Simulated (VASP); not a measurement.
Write the native input for VASP 6.6.1 that does the following.

| Quantity | Value |
| --- | --- |
| Task | single point |
| Functional | PBE |
| Potentials or basis | VASP PAW PBE potentials, release 64 (Sn_d, Bi_d, O) |
| Cutoff | 520 eV |
| k mesh | 10 × 10 × 10 |
| Occupations | gaussian, width 0.02 eV |
| Spin | no spin polarisation |
| Dipole correction | no |
| Further INCAR settings | ALGO = Normal; EDIFF = 1e-07; NBANDS = 47 |

The structure of SnBi2O5 lies in POSCAR:

```
SnBi2O5
1.0
   -1.8935012621      1.8935012621      8.5531103186
    1.8935012621     -1.8935012621      8.5531103186
    1.8935012621      1.8935012621     -8.5531103186
Sn Bi O
1 2 5
Direct
    0.0000000000      0.0000000000      0.0000000000
    0.3434290950      0.3434290950      0.0000000000
    0.6565709050      0.6565709050      0.0000000000
    0.2500000000      0.7500000000      0.5000000000
    0.9107795006      0.4107795006      0.5000000000
    0.4379220464      0.9379220464      0.5000000000
    0.5892204994      0.0892204994      0.5000000000
    0.0620779536      0.5620779536      0.5000000000
```

The input as run:

INCAR

```
SYSTEM = SnBi2O5
PREC = Accurate ; ENCUT = 520
EDIFF = 1E-7 ; ISMEAR = 0
SIGMA = 0.02 ; LREAL = .FALSE.
LASPH = .TRUE. ; NELM = 80
ALGO = Normal ; ISIF = 2
LWAVE = .FALSE. ; LCHARG = .FALSE.
GGA = PE ; NBANDS = 47
```

KPOINTS

```
Automatic mesh
0
G
  10 10 10
  0 0 0
```

Potentials or basis: VASP PAW PBE potentials, release 64 (Sn_d, Bi_d, O).

Run with:

```console
$ cat potpaw_PBE.64/Sn_d/POTCAR potpaw_PBE.64/Bi_d/POTCAR potpaw_PBE.64/O/POTCAR > POTCAR
$ mpirun -np 1 vasp_std > vasp.out
```

It gave:

```yaml
Pressure: 0.2 GPa
Largest_force: 0.037 eV/Å
Band_gap_on_the_k_mesh: 0.80 eV (least direct gap 1.13 eV)
```

Caveat: spin-orbit coupling is left out, which moves the levels of the heavy elements.

Run time: 100 min on 1 thread of Intel Xeon 8259CL, with other jobs on the host, peak memory 1 GiB.
